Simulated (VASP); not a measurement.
# Sn (Immm) in VASP: a series of runs

Sn is run at these levels: LDA, RPBE; tasks: single point.

Program: VASP 6.6.1. These are calculated values, not measurements. Logs are shortened: lines on timing, memory, paths and dates and some standing lists are left out, and cuts for length are marked.

## 1. The cell of the first run

Symmetry: Immm, No. 71, orthorhombic system. Conventional cell: a = 3.249 Å, b = 3.342 Å, c = 5.281 Å, α = 90.00°, β = 90.00°, γ = 90.00°. Within 4.3 Å of Sn (site symmetry mmm) lie 12 Sn at 3.25 to 3.52 Å.

## 2. Single point, LDA

INCAR

```
ALGO = Normal
EDIFF = 1E-6
ENCUT = 500
GGA_COMPAT = F
ISIF = 2
ISMEAR = 1
LASPH = T
LCHARG = F
LREAL = F
LWAVE = F
NBANDS = 13
NELM = 120
PREC = Accurate
SIGMA = 0.15
```

KPOINTS

```
k-points
0
Gamma
  22 22 22
```

POSCAR

```
Sn
1.0
   -1.6247354043      1.6708536980      2.6405568838
    1.6247354043     -1.6708536980      2.6405568838
    1.6247354043      1.6708536980     -2.6405568838
Sn
1
Direct
    0.0000000000      0.0000000000      0.0000000000
```

Potentials or basis: VASP PAW LDA potentials, release 64 (Sn_d).

The run is started by

```
$ cat potpaw_LDA.64/Sn_d/POTCAR > POTCAR
$ mpirun -np 1 vasp_std > vasp.out
```

OUTCAR:

```text
EDIFF = 1E-6
   ENCUT = 500
   ISIF = 2
   ISMEAR = 1
   LASPH = T
   LREAL = F
   NELM = 120
   PREC = Accurate

 ion  position               nearest neighbor table
   1  0.000  0.000  0.000-

  LATTYP: Found a body centered orthorhombic cell.
 ALAT       =     3.2494708086
 B/A-ratio  =     1.0283851103
 C/A-ratio  =     1.6252227143

  Lattice vectors:

 A1 = (  -1.6247354043,   1.6708536980,   2.6405568838)
 A2 = (   1.6247354043,  -1.6708536980,   2.6405568838)
 A3 = (   1.6247354043,   1.6708536980,  -2.6405568838)

Analysis of symmetry for initial positions (statically):
=====================================================================
 Subroutine PRICEL returns:
 Original cell was already a primitive cell.

 Routine SETGRP: Setting up the symmetry group for a
 body centered orthorhombic supercell.

 Subroutine GETGRP returns: Found  8 space group operations
 (whereof  8 operations were pure point group operations)
 out of a pool of  8 trial point group operations.

The static configuration has the point symmetry D_2h.

Analysis of symmetry for dynamics (positions and initial velocities):
=====================================================================
 Subroutine PRICEL returns:
 Original cell was already a primitive cell.

 Routine SETGRP: Setting up the symmetry group for a
 body centered orthorhombic supercell.

 Subroutine GETGRP returns: Found  8 space group operations
 (whereof  8 operations were pure point group operations)
 out of a pool of  8 trial point group operations.

The dynamic configuration has the point symmetry D_2h.

 Subroutine INISYM returns: Found  8 space group operations
 (whereof  8 operations are pure point group operations),
 and found     1 'primitive' translations

----------------------------------------------------------------------------------------

                                     Primitive cell

  volume of cell :      28.6732

  direct lattice vectors                    reciprocal lattice vectors
    -1.624735404  1.670853698  2.640556884     0.000000000  0.299248223  0.189353997
     1.624735404 -1.670853698  2.640556884     0.307742417  0.000000000  0.189353997
     1.624735404  1.670853698 -2.640556884     0.307742417  0.299248223  0.000000000

  length of vectors
     3.521939504  3.521939504  3.521939504     0.354124886  0.361331332  0.429249221

  position of ions in fractional coordinates (direct lattice)
     0.000000000  0.000000000  0.000000000

  ion indices of the primitive-cell ions
   primitive index   ion index
                 1           1

----------------------------------------------------------------------------------------

 KPOINTS: k-points

Automatic generation of k-mesh.
 Grid dimensions read from file:
 generate k-points for:   22   22   22

 Generating k-lattice:

  Cartesian coordinates                     Fractional coordinates (reciprocal lattice)
     0.000000000  0.013602192  0.008607000     0.045454545  0.000000000 -0.000000000
     0.013988292  0.000000000  0.008607000     0.000000000  0.045454545 -0.000000000
     0.013988292  0.013602192  0.000000000     0.000000000  0.000000000  0.045454545

  Length of vectors
     0.016096586  0.016424151  0.019511328

  Shift w.r.t. Gamma in fractional coordinates (k-lattice)
     0.000000000  0.000000000  0.000000000

 Subroutine IBZKPT returns following result:
 ===========================================

 Found   1530 irreducible k-points:

 Following reciprocal coordinates:
            Coordinates               Weight
  0.000000  0.000000  0.000000      1.000000
  0.045455  0.000000 -0.000000      4.000000
  0.090909  0.000000 -0.000000      4.000000
  0.136364  0.000000 -0.000000      4.000000
  0.181818  0.000000 -0.000000      4.000000
  0.227273  0.000000 -0.000000      4.000000
[... 16 lines left out ...]
  0.454545  0.045455  0.000000      8.000000
  0.500000  0.045455 -0.000000      8.000000
 [... further k-points ...]
   k-points           NKPTS =   1530   k-points in BZ     NKDIM =   1530   number of bands    NBANDS=     13
   number of dos      NEDOS =    301   number of ions     NIONS =      1
   total plane-waves  NPLWV =  21952
   dimension x,y,z NGX =    28 NGY =   28 NGZ =   28
   dimension x,y,z NGXF=    56 NGYF=   56 NGZF=   56
   ions per type =               1
   NGX,Y,Z   is equivalent  to a cutoff of  13.22, 13.22, 13.22 a.u.
   NGXF,Y,Z  is equivalent  to a cutoff of  26.43, 26.43, 26.43 a.u.
 SYSTEM =  unknown system
   PREC   = accura    normal or accurate (medium, high low for compatibility)
   ISTART =      0    job   : 0-new  1-cont  2-samecut
   ICHARG =      2    charge: 1-file 2-atom 10-const
   ISPIN  =      1    spin polarized calculation?
   LNONCOLLINEAR =      F non collinear calculations
   LSORBIT =      F    spin-orbit coupling
   LASPH  =      T    aspherical Exc in radial PAW
   ENCUT  =  500.0 eV  36.75 Ry    6.06 a.u.   6.42  6.42  6.42*2*pi/ulx,y,z
   NELM   =    120;   NELMIN=  2; NELMDL= -5     # of ELM steps
   EDIFF  = 0.1E-05   stopping-criterion for ELM
   LREAL  =      F    real-space projection
   EDIFFG = 0.1E-04   stopping-criterion for IOM
   NSW    =      0    number of steps for IOM
   IBRION =     -1    ionic relax: 0-MD 1-quasi-New 2-CG
   NFREE  =      0    steps in history (QN), initial steepest desc. (CG)
   ISIF   =      2    stress and relaxation
   ISYM   =      2    0-nonsym 1-usesym 2-fastsym
   POTIM  = 0.5000    time-step for ionic-motion
   TEBEG  =    0.0;   TEEND  =   0.0 temperature during run
   PSTRESS=    0.0 pullay stress
   NELECT =      14.0000    total number of electrons
   NUPDOWN=      -1.0000    fix difference up-down
   EMIN   =  10.00;   EMAX   =-10.00  energy-range for DOS
   EFERMI =   0.00;   METHOD = LEGACY
   ISMEAR =     1;   SIGMA  =   0.15  broadening in eV -4-tet -1-fermi 0-gaus
   EFERMI_NEDOS =   21; number of points for ismear=-14 and -15
   IALGO  =     38    algorithm
   IMIX   =      4    mixing-type and parameters
     AMIX     =   0.40;   BMIX     =  1.00
     AMIX_MAG =   1.60;   BMIX_MAG =  1.00
  volume/ion in A,a.u.               =      28.67       193.50
  Fermi-wavevector in a.u.,A,eV,Ry     =   1.289116  2.436076 22.610433  1.661820
  Thomas-Fermi vector in A             =   2.421028
   LORBIT       =      0    0 simple, 1 ext, 2 COOP (PROOUT), +10 PAW based schemes
   GGA     = CA    functional components
   LHFCALC =     F    Hartree Fock is set to
   AEXX    =    0.0000 exact exchange contribution
   IVDW    =     0    specifies the selected vdW correction
   LEPSILON=     F    determine dielectric tensor
   LRPA    =     F    only Hartree local field effects (RPA)
 non-spin polarized calculation
 Methfessel and Paxton  Order N= 1 SIGMA  =   0.15
  energy-cutoff  :      500.00
  volume of cell :       28.67
 maximum number of plane-waves:       752
 NGX is ok and might be reduce to    28

 number of electron      14.0000001 magnetization

 Free energy of the ion-electron system (eV)
  ---------------------------------------------------
  ext. energy  EPLUGINS =         0.00000000
  ---------------------------------------------------
  free energy    TOTEN  =        -4.39166236 eV

  energy without entropy =       -4.39162010  energy(sigma->0) =       -4.39164827

 E-fermi :   7.2287     XC(G=0): -10.3501

 val. band max:        7.2247140170   @ k =   0.3636  -0.3636   0.0455
 cond. band min:       7.2323981379   @ k =   0.2273   0.0909   0.0455
 fundamental gap:      0.0076841209
 Fermi energy:         7.2287191108

 k-point     1 :       0.0000    0.0000    0.0000
  band No.  band energies     occupation
      1     -14.2633      2.00000
      2     -14.1873      2.00000
      3     -14.1840      2.00000
      4     -14.1718      2.00000
      5     -14.0994      2.00000
      6      -3.5515      2.00000
      7      14.0484      0.00000
      8      14.2348      0.00000
      9      14.7588      0.00000
     10      18.0855      0.00000
     11      18.4699      0.00000
     12      18.7969      0.00000
     13      19.5513      0.00000

 k-point     2 :       0.0455    0.0000   -0.0000
  band No.  band energies     occupation
      1     -14.2619      2.00000
      2     -14.1875      2.00000
      3     -14.1829      2.00000
      4     -14.1706      2.00000
      5     -14.0999      2.00000
      6      -3.5117      2.00000
      7      13.6355      0.00000
      8      14.0940      0.00000
      9      14.7295      0.00000
     10      17.6887      0.00000
     11      18.6643      0.00000
     12      19.3626      0.00000
     13      19.6375      0.00000

 k-point     3 :       0.0909    0.0000   -0.0000
  band No.  band energies     occupation
      1     -14.2583      2.00000
      2     -14.1888      2.00000
      3     -14.1784      2.00000
      4     -14.1674      2.00000
      5     -14.1014      2.00000
      6      -3.3923      2.00000
      7      12.5805      0.00000
      8      13.8169      0.00000
      9      14.6496      0.00000
     10      17.3322      0.00000
     11      18.7028      0.00000
     12      19.5233      0.00000
     13      19.8847      0.00000

 k-point     4 :       0.1364    0.0000   -0.0000
  band No.  band energies     occupation
      1     -14.2534      2.00000
      2     -14.1912      2.00000
      3     -14.1701      2.00000
      4     -14.1627      2.00000
      5     -14.1034      2.00000
      6      -3.1933      2.00000
      7      11.2881      0.00000
      8      13.4516      0.00000
      9      14.5374      0.00000
     10      17.0419      0.00000
     11      18.3764      0.00000
     12      20.0017      0.00000
     13      20.2580      0.00000

 k-point     5 :       0.1818    0.0000   -0.0000
  band No.  band energies     occupation
      1     -14.2487      2.00000
      2     -14.1942      2.00000
      3     -14.1579      2.00000
      4     -14.1576      2.00000
      5     -14.1050      2.00000
      6      -2.9152      2.00000
      7       9.9410     -0.00000
      8      13.0525      0.00000
      9      14.4135      0.00000
     10      16.7569      0.00000
     11      18.0450      0.00000
     12      20.6692      0.00000
     13      20.6707      0.00000
[... 257 lines left out ...]
 k-point    22 :       0.4091    0.0455    0.0000
  band No.  band energies     occupation
      1     -14.2421      2.00000
      2     -14.2040      2.00000
      3     -14.1589      2.00000
      4     -14.0856      2.00000
      5     -14.0782      2.00000
      6      -0.2646      2.00000
      7       3.7933      2.00000
      8      11.4433      0.00000
      9      13.5351      0.00000
     10      15.6225      0.00000
     11      17.3564      0.00000
     12      19.0171      0.00000
     13      20.3960      0.00000

 k-point    23 :       0.4545    0.0455    0.0000
  band No.  band energies     occupation
      1     -14.2426      2.00000
      2     -14.2046      2.00000
      3     -14.1605      2.00000
      4     -14.0832      2.00000
      5     -14.0710      2.00000
      6       0.2267      2.00000
      7       3.1064      2.00000
      8      11.3228      0.00000
      9      13.5687      0.00000
     10      15.5753      0.00000
     11      17.3057      0.00000
     12      19.0319      0.00000
     13      20.0786      0.00000

 k-point    24 :       0.5000    0.0455   -0.0000
  band No.  band energies     occupation
      1     -14.2424      2.00000
      2     -14.2049      2.00000
      3     -14.1610      2.00000
      4     -14.0836      2.00000
      5     -14.0687      2.00000
      6       0.3413      2.00000
      7       2.9571      2.00000
      8      11.2752      0.00000
      9      13.6245      0.00000
     10      15.5897      0.00000
     11      17.3049      0.00000
     12      19.1121      0.00000
     13      19.8867      0.00000

 [... further k-points ...]

------------------------ aborting loop because EDIFF is reached ----------------------------------------

  FORCE on cell =-STRESS in cart. coord.  units (eV):
  Direction    XX          YY          ZZ          XY          YZ          ZX
  --------------------------------------------------------------------------------------
  -------------------------------------------------------------------------------------
  Total       -0.7606092     -0.8965932     -0.9121262      0.0000000      0.0000000      0.0000000
  in kB      -42.5006509    -50.0990434    -50.9669831      0.0000000      0.0000000      0.0000000
  external PRESSURE =     -47.8555592 kB  Pullay stress =       0.0000000 kB

 VOLUME and BASIS-vectors are now :
 -----------------------------------------------------------------------------
  energy-cutoff  :      500.00
  volume of cell :       28.67
      direct lattice vectors                 reciprocal lattice vectors
    -1.624735404  1.670853698  2.640556884     0.000000000  0.299248223  0.189353997
     1.624735404 -1.670853698  2.640556884     0.307742417  0.000000000  0.189353997
     1.624735404  1.670853698 -2.640556884     0.307742417  0.299248223  0.000000000

 POSITION                                       TOTAL-FORCE (eV/Angst)
 -----------------------------------------------------------------------------------
      0.00000      0.00000      0.00000        -0.000000     -0.000000      0.000000
 -----------------------------------------------------------------------------------
    total drift:                                0.000000      0.000000      0.000000

  FREE ENERGIE OF THE ION-ELECTRON SYSTEM (eV)
  ---------------------------------------------------
  free  energy   TOTEN  =        -4.3916623588 eV

  energy  without entropy=       -4.3916201012  energy(sigma->0) =       -4.39164827
```

Run time: 9.2 min. Hardware: 1 thread of Oxide Virtual Turin-like, shared host; peak memory 0.53 GiB.

What came out:

```yaml
Free_energy: -4.3917 eV
Pressure: -4.8 GPa
Band_gap_on_the_k_mesh: zero (bands 7 and 8 overlap by 9.13 eV)
```

Levels at points of the mesh, in eV from the Fermi level:
| k point | band 4 | band 5 | band 6 | band 7 | band 8 | band 9 | band 10 | band 11 |
| --- | --- | --- | --- | --- | --- | --- | --- | --- |
| (0.00, 0.00, 0.00) | -21.40 | -21.33 | -10.78 | 6.82 | 7.01 | 7.53 | 10.86 | 11.24 |
| (0.50, 0.00, 0.00) | -21.31 | -21.30 | -6.90 | -4.34 | 4.16 | 6.74 | 8.22 | 10.67 |
| (0.00, 0.50, 0.00) | -21.32 | -21.28 | -6.59 | -4.29 | 4.18 | 6.25 | 8.37 | 10.27 |
| (0.50, 0.50, 0.00) | -21.31 | -21.24 | -4.44 | -3.03 | 1.10 | 2.00 | 4.84 | 5.54 |
| (0.50, 0.50, 0.50) | -21.30 | -21.29 | -6.19 | -3.96 | 2.68 | 3.41 | 6.27 | 7.01 |

Caveat: the cell stands under tension; spin-orbit coupling is left out, which moves the levels of the heavy elements.

## 3. Single point, RPBE

INCAR

```
PREC = Accurate
ENCUT = 500
EDIFF = 1E-6
ISMEAR = 0
SIGMA = 0.15
LREAL = F
LASPH = T
NELM = 120
ALGO = Normal
ISIF = 2
LWAVE = F
LCHARG = F
GGA = RP
NBANDS = 13
GGA_COMPAT = F
```

KPOINTS

```
regular mesh
0
Gamma
  22 22 22
```

POSCAR

```
Sn
1.0
   -1.7751992964      1.8255885243      2.2119055679
    1.7751992964     -1.8255885243      2.2119055679
    1.7751992964      1.8255885243     -2.2119055679
Sn
1
Direct
    0.0000000000      0.0000000000      0.0000000000
```

Potentials or basis: VASP PAW PBE potentials, release 64 (Sn_d).

The run is started by

```
$ cat potpaw_PBE.64/Sn_d/POTCAR > POTCAR
$ mpirun -np 1 vasp_std > vasp.out
```

Wall time 7.4 min (1 thread of Oxide Virtual Turin-like, shared host); peak memory 0.54 GiB.

The run converged. Its results:

```
Free energy            : -3.4236 eV
Pressure               : 0.1 GPa
Band gap on the k mesh : zero (bands 7 and 8 overlap by 9.30 eV)
```

Stress tensor (GPa, compression positive):
```
 0.12  0.00  0.00
 0.00 -0.21  0.00
 0.00  0.00  0.29
```

Levels at points of the mesh, in eV from the Fermi level:
```tsv
k point	band 4	band 5	band 6	band 7	band 8	band 9	band 10	band 11
(0.00, 0.00, 0.00)	-21.59	-21.53	-10.75	7.16	7.21	7.67	10.74	11.15
(0.50, 0.00, 0.00)	-21.52	-21.48	-6.76	-4.38	4.68	6.26	9.03	9.53
(0.00, 0.50, 0.00)	-21.51	-21.48	-6.53	-4.32	4.29	5.81	8.57	9.00
(0.50, 0.50, 0.00)	-21.51	-21.46	-5.53	-3.79	2.29	3.17	5.98	6.28
(0.50, 0.50, 0.50)	-21.47	-21.47	-3.70	-2.48	0.61	1.21	4.01	4.87
```

Caveat: the PAW data sets were made with another functional, which shifts forces and pressure a little; spin-orbit coupling is left out, which moves the levels of the heavy elements.
